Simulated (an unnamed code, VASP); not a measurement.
ZnSe: VASP beside the unnamed code

Contents of INCAR:

```
SYSTEM = ZnSe
PREC     = Accurate       ! precision mode
ENCUT    = 400            ! plane-wave cutoff, eV
EDIFF    = 1E-6           ! SCF threshold, eV
ISMEAR   = 0              ! smearing method
SIGMA    = 0.02           ! smearing width, eV
LREAL    = .FALSE.        ! projectors in reciprocal space
LASPH    = .TRUE.         ! aspherical terms in the spheres
NELM     = 120            ! most SCF steps
ALGO     = Normal         ! electronic algorithm
ISIF     = 2              ! what is computed and relaxed
LWAVE    = .FALSE.        ! write WAVECAR
LCHARG   = .FALSE.        ! write CHGCAR
LDIPOL   = .TRUE.       
IDIPOL   = 3            
DIPOL    = 0.5 0.5 0.500
GGA      = PE             ! functional
IVDW     = 12             ! dispersion correction
NBANDS   = 16             ! bands
GGA_COMPAT= .FALSE.      
NELMDL   = -8
```

KPOINTS

```
Automatic mesh
0
G
  9 9 1
  0 0 0
```

POSCAR

```
ZnSe
1.0
    4.2680000000      0.0000000000      0.0000000000
   -2.1340000000      3.6961964233      0.0000000000
    0.0000000000      0.0000000000     28.0000000000
Zn Se
1 1
Direct
    0.3333333333      0.6666666667      0.5051071429
    0.6666666667      0.3333333333      0.4948928571
```

Input for the unnamed code:

```yaml
crystal:
  lattice:
    - [4.268, 0.0, 0.0]
    - [-2.134, 3.6961964233, 0.0]
    - [0.0, 0.0, 28.0]
  atoms:
    - { symbol: Zn, position: [0.3333333333, 0.6666666667, 0.5051071429] }
    - { symbol: Se, position: [0.6666666667, 0.3333333333, 0.4948928571] }
  periodic: [true, true, false]
basis:
  ecutwfc: 420
kpoints:
  mp_grid: { grid: [9, 9, 1] }
hamiltonian:
  xc: pbe
  dispersion: d3bj
scf:
  occupations: { method: gaussian, width: 0.02 }
output:
  forces: true
  stress: true
  eigenvalues: true
```

Alike in both runs: task single point; functional PBE; dispersion D3(BJ); k mesh 9 × 9 × 1; occupations gaussian, width 0.02 eV; no spin polarisation.

|  | VASP | unnamed code |
| --- | --- | --- |
| version | VASP 6.6.1 | unnamed code |
| potentials or method | VASP PAW PBE potentials, release 64 (Zn, Se), cutoff 400 eV | scalar-relativistic, plane waves, PAW |
| valence electrons in the cell | 18 | 28 |

The unnamed code gave:

```
gap on the k mesh at the Fermi level (eV) : 1.22
least direct gap on the mesh (eV)         : 1.39
rms of the force components (eV/Å)        : 0.093
```

Problem. Which values does VASP return?

Solution. gap on the k mesh at the Fermi level (eV): 1.21; least direct gap on the mesh (eV): 1.38; rms of the force components (eV/Å): 0.091.

Atom by atom the forces differ by 0.002 eV/Å (rms over components). VASP's potentials hold 18 valence electrons a cell and the unnamed code's 28, so a difference there can come from the potentials and not from the codes.

How long it took:

|  | VASP | unnamed code |
| --- | --- | --- |
| wall time | not given | 11 s |
| run on | 1 core | 1 thread |
| processor | Intel Xeon 8259CL | Arm Neoverse V1 |
| launch command | `mpirun -np 1 vasp_std > vasp.out` | `dft run input.yaml --threads 1 --pin off --max-ram 3072MiB --backend cpu --events-out ev --progress --plain --runs-dir out` |

Each run was timed once on a host shared with other jobs, which can slow it. A run may also have computed things that aren't shown. The unnamed code was a development build. These times show the scale of the cost.
